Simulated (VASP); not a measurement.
Here is a VASP 6.6.1 calculation.

INCAR

```
  PREC = Accurate
  ENCUT = 520
  EDIFF = 1E-6
  ISMEAR = 0
  SIGMA = 0.1
  LREAL = F
  LASPH = T
  NELM = 120
  ALGO = Normal
  ISIF = 2
  LWAVE = F
  LCHARG = T
  GGA = PE
  LELF = T
  LVHAR = T
  NBANDS = 53
  GGA_COMPAT = F
  NELMDL = -8
```

File KPOINTS:

```
regular mesh
0
Gamma
  3 3 1
```

File POSCAR:

```
BaPbO3
1.0
   -6.0064800000      0.0000000000      0.0000000000
    2.7731600000      4.9100260000      0.0000000000
    0.0000000000      0.0000000000    -16.4985150000
O Ba Pb
6 2 2
Direct
    0.4826576390      0.9541845603      0.7396610543
    0.1686348060      0.4117344796      0.8847914494
    0.7130947232      0.9791548965      0.9026231755
    0.9779397309      0.4424650704      0.7097772133
    0.6465727739      0.3613453371      0.8963803712
    0.9506905106      0.8919934436      0.7633271843
    0.1140353707      0.8409922880      0.8967730126
    0.4866543794      0.4951462579      0.7553119175
    0.8327631197      0.1567515121      0.8105277354
    0.4724323385      0.5697252927      0.9709889042
```

Potentials or basis: VASP PAW PBE potentials, release 64 (O, Ba_sv, Pb_d).

Launch:

```console
$ cat potpaw_PBE.64/O/POTCAR potpaw_PBE.64/Ba_sv/POTCAR potpaw_PBE.64/Pb_d/POTCAR > POTCAR
$ mpirun -np 1 vasp_std > vasp.out
```

(1) Estimate the largest force.

(2) What does it give for the band gap on the k mesh?

Results:

(1) 11.603 eV/Å.

(2) zero (bands 42 and 43 overlap by 0.11 eV).

Caveat: the k points lie up to 0.42 Å⁻¹ apart; there is no dipole correction, which matters where the two faces differ; spin-orbit coupling is left out, which moves the levels of the heavy elements.

Timing: the PBE single point behind this (10 atoms in its input) took 4.9 min of wall time on one MPI rank of Intel Xeon 8481C. The host was shared, so the time is rough.
